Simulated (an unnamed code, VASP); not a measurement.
CsCl in VASP and in the unnamed code

```
CELL_PARAMETERS angstrom
4.13683 0.00000 0.00000
0.00000 4.13683 0.00000
0.00000 0.00000 4.13683
ATOMIC_POSITIONS crystal
Cs 0.00000 0.00000 0.00000
Cl 0.50000 0.50000 0.50000
```

Alike in both runs: task single point; functional HSE06; k mesh 4 × 4 × 4; no spin polarisation.

|  | VASP | unnamed code |
| --- | --- | --- |
| version | VASP 6.6.1 | unnamed code |
| potentials or method | VASP PAW PBE potentials, release 64 (Cs_sv, Cl) | plane waves, PAW |
| plane-wave cutoff (eV) | 400 | 420 |
| occupations | gaussian, width 0.01 eV | fixed |
| valence electrons in the cell | 16 | 16 |

```csv
,VASP,unnamed code,unnamed code less VASP
gap on the k mesh at the Fermi level (eV),6.53,6.54,+0.013
pressure (GPa),0.5,0.5,+0.03
```

The unnamed code's warnings: stress exchange threshold loose, stress scf threshold loose.

Spin-orbit coupling is off throughout.

Cost of the runs:

|  | VASP | unnamed code |
| --- | --- | --- |
| wall time | not given | 107 s |
| run on | 1 core | 2 threads |
| processor | Intel Xeon 8259CL | AMD EPYC 7R13 (Zen 3) |
| GPUs | none | 1 NVIDIA H100 GPU |
| launch command | `mpirun -np 1 vasp_std > vasp.out` | not recorded |

Each run was timed once on a shared host, so it is rough. A run may also have computed things that aren't shown. The unnamed code was a development build. These times show the scale of the cost.
